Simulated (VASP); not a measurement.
Input of a VASP 6.6.1 run:

Contents of INCAR:

```
SYSTEM = Sc
PREC = Accurate ; ENCUT = 400
EDIFF = 1E-8 ; ISMEAR = -1
SIGMA = 0.08 ; LREAL = .False.
LASPH = .True. ; NELM = 200
ALGO = Normal ; ISIF = 2
LWAVE = .False. ; LCHARG = .False.
ISPIN = 2 ; MAGMOM = 1 1
LORBIT = 11 ; LMAXMIX = 4
GGA = PS ; LEFG = .True.
NBANDS = 22 ; GGA_COMPAT = .False.
```

The input KPOINTS:

```
regular mesh
0
Gamma
  14 14 8
  0 0 0
```

File POSCAR:

```
Sc
1.0
    3.3345355097      0.0000000000      0.0000000000
   -1.6672677548      2.8877924612      0.0000000000
    0.0000000000      0.0000000000      5.4027458635
Sc
2
Direct
    0.3333333333      0.6666666667      0.2500000000
    0.6666666667      0.3333333333      0.7500000000
```

Potentials or basis: VASP PAW PBE potentials, release 64 (Sc_sv).

Command:

```console
$ cat potpaw_PBE.64/Sc_sv/POTCAR > POTCAR
$ mpirun -np 1 vasp_std > vasp.out
```

Estimate the net moment.

0.00 μB per cell.

Predict the band gap on the k mesh.

zero (filled and empty bands overlap).

Predict the pressure.

-4.5 GPa.

Electric field gradients, principal values (V/Å²):
| atom | least | middle | greatest (by size) |
| --- | --- | --- | --- |
| 1 Sc | -2.549 | -2.552 | 5.101 |
| 2 Sc | -2.549 | -2.552 | 5.101 |

Caveat: the cell stands under tension; without QUAD_EFG the Cq values of the log hold for a quadrupole moment of 1 mb, not for the nuclei; the PAW data sets were made with another functional, which shifts forces and pressure a little.

A run of the VASP calculation behind this (2 atoms in its input) took 91 s on one MPI rank of Intel Xeon 6975P-C (Granite Rapids). The host was shared, so the time is rough.
